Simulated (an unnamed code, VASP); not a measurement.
**One calculation of In3As, two programs**

The input INCAR:

```
  PREC = Accurate
  ENCUT = 600
  EDIFF = 1E-6
  ISMEAR = 0
  SIGMA = 0.1
  LREAL = False
  LASPH = True
  NELM = 100
  ALGO = Normal
  ISIF = 3
  LWAVE = False
  LCHARG = False
  GGA = PE
  IBRION = 2
  NSW = 90
  EDIFFG = -0.04
```

KPOINTS

```
regular mesh
0
Gamma
  6 6 4
```

File POSCAR:

```
In3As
1.0
    4.2562115500      0.0000000000      0.0000000000
   -2.1281057800      3.6859873300      0.0000000000
    0.0000000000      0.0000000000      7.1768623500
In As
3 1
Direct
    0.3333333300      0.6666666700      0.7653372200
    0.6666666700      0.3333333300      0.7653372200
    0.0000000000      0.0000000000      0.7526654100
    0.0000000000      0.0000000000      0.0252831100
```

Input for the unnamed code:

```yaml
crystal:
  lattice:
    - [4.25621155, 0.0, 0.0]
    - [-2.12810578, 3.68598733, 0.0]
    - [0.0, 0.0, 7.17686235]
  atoms:
    - { symbol: In, position: [0.33333333, 0.66666667, 0.76533722] }
    - { symbol: In, position: [0.66666667, 0.33333333, 0.76533722] }
    - { symbol: In, position: [0.0, 0.0, 0.75266541] }
    - { symbol: As, position: [0.0, 0.0, 0.02528311] }
basis:
  ecutwfc: 420
kpoints:
  mp_grid: { grid: [6, 6, 4] }
hamiltonian:
  xc: pbe
scf:
  occupations: { method: gaussian, width: 0.1 }
  lower_state_search: "off"
output:
  forces: true
  stress: true
  eigenvalues: true
relax:
  adjacent_minimum: "off"
  f_tol: 0.04
  max_steps: 70
  cell: { stress_tol: 0.4 }
```

Alike in both runs: task relaxation of cell and atoms; functional PBE; k mesh 6 × 6 × 4; occupations gaussian, width 0.1 eV; no spin polarisation.

|  | VASP | unnamed code |
| --- | --- | --- |
| version | VASP 6.6.1 | unnamed code |
| potentials or method | VASP PAW PBE potentials, release 64 (In_d, As), cutoff 600 eV | scalar-relativistic, plane waves, PAW |
| valence electrons in the cell | 44 | 54 |

The unnamed code gave:

```
gap on the k mesh at the Fermi level, each at its own relaxed structure (eV)  : none
relaxed volume (Å³/atom)                                                      : 33.64
relaxed length of the cell vector where the two differ most in proportion (Å) : 5.771
```

Task: Estimate VASP's values.

Result: gap on the k mesh at the Fermi level, each at its own relaxed structure (eV): none; relaxed volume (Å³/atom): 33.65; relaxed length of the cell vector where the two differ most in proportion (Å): 5.791.

A gap of «none» marks a metal or a gap that the smearing closes. VASP's potentials hold 44 valence electrons a cell and the unnamed code's 54, so a difference there can come from the potentials and not from the codes.

Noted on VASP's run: the volume moved by over 15 %.

Cost of the runs:

- unnamed code: 126 s of wall time on 1 thread of an Arm Neoverse V2, started by `dft run input.yaml --threads 1 --pin off --max-ram 2560MiB --backend cpu --events-out ev --progress --plain --runs-dir out`.

Each time is that of a single run on a shared host, so it is rough. The unnamed code's time covers its whole relaxation, of 17 steps. The unnamed code was a development build. These times show the scale of the cost.
